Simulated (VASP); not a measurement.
# VN (Fm-3m) in VASP: single point with PBEsol

Aim: the single point of VN with PBEsol.

All numbers are computed with VASP 6.6.1; they aren't measurements. Logs are shortened: lines on timing, memory, paths and dates and some standing lists are left out, and cuts for length are marked.

### 1 The cell of the first run

The structure is cubic, space group Fm-3m (No. 225). Conventional cell: a = 4.125 Å, b = 4.125 Å, c = 4.125 Å, α = 90.00°, β = 90.00°, γ = 90.00°. V (site symmetry m-3m) has 6 N at 2.06 Å within 2.7 Å. N (site symmetry m-3m) has 6 V at 2.06 Å within 2.7 Å.

### 2 Single point, PBEsol, collinear spin, ferromagnetic start

Input file INCAR:

```
SYSTEM = VN
  ALGO = Normal
  EDIFF = 1E-6
  ENCUT = 600
  GGA = PS
  GGA_COMPAT = .FALSE.
  ISIF = 2
  ISMEAR = 1
  ISPIN = 2
  LASPH = .TRUE.
  LCHARG = .FALSE.
  LMAXMIX = 4
  LORBIT = 11
  LREAL = .FALSE.
  LWAVE = .FALSE.
  MAGMOM = 0.3 0
  NBANDS = 20
  NELM = 200
  PREC = Accurate
  SIGMA = 0.26
```

Input file KPOINTS:

```
k-points
0
G
  6 6 6
  0 0 0
```

Input file POSCAR:

```
VN
1.0
    0.0000000000      2.0624650000      2.0624650000
    2.0624650000      0.0000000000      2.0624650000
    2.0624650000      2.0624650000      0.0000000000
V N
1 1
Direct
    0.0000000000      0.0000000000      0.0000000000
    0.5000000000      0.5000000000      0.5000000000
```

Potentials or basis: VASP PAW PBE potentials, release 64 (V_sv, N).

Started as:

```
cat potpaw_PBE.64/V_sv/POTCAR potpaw_PBE.64/N/POTCAR > POTCAR
mpirun -np 1 vasp_std > vasp.out
```

OUTCAR:

```text
SYSTEM = VN
   EDIFF = 1E-6
   ENCUT = 600
   GGA = PS
   ISIF = 2
   ISMEAR = 1
   ISPIN = 2
   LASPH = .TRUE.
   LORBIT = 11
   LREAL = .FALSE.
   NELM = 200
   PREC = Accurate

 ion  position               nearest neighbor table
   1  0.000  0.000  0.000-   2 2.06   2 2.06   2 2.06   2 2.06   2 2.06   2 2.06
   2  0.500  0.500  0.500-   1 2.06   1 2.06   1 2.06   1 2.06   1 2.06   1 2.06

  LATTYP: Found a face centered cubic cell.
 ALAT       =     4.1249300000

  Lattice vectors:

 A1 = (   0.0000000000,   2.0624650000,   2.0624650000)
 A2 = (   2.0624650000,   0.0000000000,   2.0624650000)
 A3 = (   2.0624650000,   2.0624650000,   0.0000000000)

Analysis of symmetry for initial positions (statically):
=====================================================================
 Subroutine PRICEL returns:
 Original cell was already a primitive cell.

 Routine SETGRP: Setting up the symmetry group for a
 face centered cubic supercell.

 Subroutine GETGRP returns: Found 48 space group operations
 (whereof 48 operations were pure point group operations)
 out of a pool of 48 trial point group operations.

The static configuration has the point symmetry O_h .

Analysis of symmetry for dynamics (positions and initial velocities):
=====================================================================
 Subroutine PRICEL returns:
 Original cell was already a primitive cell.

 Routine SETGRP: Setting up the symmetry group for a
 face centered cubic supercell.

 Subroutine GETGRP returns: Found 48 space group operations
 (whereof 48 operations were pure point group operations)
 out of a pool of 48 trial point group operations.

The dynamic configuration has the point symmetry O_h .

Analysis of structural, dynamic, and magnetic symmetry:
=====================================================================
 Subroutine PRICEL returns:
 Original cell was already a primitive cell.

 Routine SETGRP: Setting up the symmetry group for a
 face centered cubic supercell.

 Subroutine GETGRP returns: Found 48 space group operations
 (whereof 48 operations were pure point group operations)
 out of a pool of 48 trial point group operations.

The overall configuration has the point symmetry O_h .

 Subroutine INISYM returns: Found 48 space group operations
 (whereof 48 operations are pure point group operations),
[... 104 lines left out ...]
   IALGO  =     38    algorithm
   IMIX   =      4    mixing-type and parameters
     AMIX     =   0.40;   BMIX     =  1.00
     AMIX_MAG =   1.60;   BMIX_MAG =  1.00
  volume/ion in A,a.u.               =       8.77        59.20
  Fermi-wavevector in a.u.,A,eV,Ry     =   1.651084  3.120096 37.090533  2.726077
  Thomas-Fermi vector in A             =   2.739923
   LORBIT       =     11    0 simple, 1 ext, 2 COOP (PROOUT), +10 PAW based schemes
   GGA     = PS    functional components
   LHFCALC =     F    Hartree Fock is set to
   AEXX    =    0.0000 exact exchange contribution
   IVDW    =     0    specifies the selected vdW correction
   LEPSILON=     F    determine dielectric tensor
   LRPA    =     F    only Hartree local field effects (RPA)
 spin polarized calculation
 Methfessel and Paxton  Order N= 1 SIGMA  =   0.26
  energy-cutoff  :      600.00
  volume of cell :       17.55
 maximum number of plane-waves:       596
   NGX = 11   NGY = 11   NGZ = 11

 number of electron      18.0000005 magnetization       0.4027786

 Free energy of the ion-electron system (eV)
  ---------------------------------------------------
  ext. energy  EPLUGINS =         0.00000000
  ---------------------------------------------------
  free energy    TOTEN  =       -20.50485784 eV

  energy without entropy =      -20.50345870  energy(sigma->0) =      -20.50439146

 E-fermi :  11.8319     XC(G=0): -13.7879

 val. band max:       11.7380442836   @ k =   0.5000   0.1667   0.0000
 cond. band min:      11.8446408014   @ k =  -0.1667   0.1667   0.0000
 fundamental gap:      0.1065965178
 Fermi energy:        11.8319305368

 spin component 1

 k-point     1 :       0.0000    0.0000    0.0000
  band No.  band energies     occupation
      1     -53.5314      1.00000
      2     -27.2750      1.00000
      3     -27.2750      1.00000
      4     -27.2750      1.00000
      5      -6.1350      1.00000
      6       9.5800      1.00000
[... 344 lines left out ...]
      6       5.2297      1.00000
[... 12 lines left out ...]
     19      35.4880      0.00000
     20      41.2502      0.00000
 Fermi energy:        11.8319305368

 spin component 2

 k-point     1 :       0.0000    0.0000    0.0000
  band No.  band energies     occupation
      1     -53.1302      1.00000
      2     -26.8782      1.00000
      3     -26.8782      1.00000
      4     -26.8782      1.00000
      5      -6.1049      1.00000
      6       9.5744      1.00000
[... 357 lines left out ...]
     19      35.6176      0.00000
     20      41.2988      0.00000

------------------------ aborting loop because EDIFF is reached ----------------------------------------

  FORCE on cell =-STRESS in cart. coord.  units (eV):
  Direction    XX          YY          ZZ          XY          YZ          ZX
  --------------------------------------------------------------------------------------
  -------------------------------------------------------------------------------------
  Total       -1.1258605     -1.1258605     -1.1258605      0.0000000     -0.0000000      0.0000000
  in kB     -102.8029117   -102.8029117   -102.8029117      0.0000000     -0.0000000      0.0000000
  external PRESSURE =    -102.8029117 kB  Pullay stress =       0.0000000 kB

 VOLUME and BASIS-vectors are now :
 -----------------------------------------------------------------------------
  energy-cutoff  :      600.00
  volume of cell :       17.55
      direct lattice vectors                 reciprocal lattice vectors
     0.000000000  2.062465000  2.062465000    -0.242428356  0.242428356  0.242428356
     2.062465000  0.000000000  2.062465000     0.242428356 -0.242428356  0.242428356
     2.062465000  2.062465000  0.000000000     0.242428356  0.242428356 -0.242428356

 POSITION                                       TOTAL-FORCE (eV/Angst)
 -----------------------------------------------------------------------------------
      0.00000      0.00000      0.00000        -0.000000     -0.000000      0.000000
      2.06246      2.06246      2.06246         0.000000      0.000000     -0.000000
 -----------------------------------------------------------------------------------
    total drift:                                0.000000     -0.000000     -0.000000

  FREE ENERGIE OF THE ION-ELECTRON SYSTEM (eV)
  ---------------------------------------------------
  free  energy   TOTEN  =       -20.5048578356 eV

  energy  without entropy=      -20.5034586954  energy(sigma->0) =      -20.50439146

 total charge

# of ion       s       p       d       tot
------------------------------------------
    1        2.241   6.281   3.160  11.682
    2        1.236   2.487   0.000   3.722
--------------------------------------------------
tot          3.476   8.768   3.160  15.404

 magnetization (x)

# of ion       s       p       d       tot
------------------------------------------
    1        0.002   0.002   0.387   0.391
    2       -0.001  -0.009   0.000  -0.011
--------------------------------------------------
tot          0.001  -0.007   0.387   0.381
```

Run time: 20 s. Hardware: 1 thread of Intel Xeon 8259CL, shared host; peak memory 0.15 GiB.

What came out:

```
Free energy                                           : -20.5049 eV
Pressure                                              : -10.3 GPa
Net moment                                            : 0.40 μB per cell
Site moments                                          : V +0.39; N -0.01 μB
Valence electrons inside the program's atomic spheres : V 11.68; N 3.72
```

Caveat: the k points lie up to 0.44 Å⁻¹ apart; a moment this small can come from the mesh or the smearing; the PAW data sets were made with another functional, which shifts forces and pressure a little. With open d or f shells a metallic result of PBEsol can be an artefact of self-interaction; +U or a hybrid may open a gap.
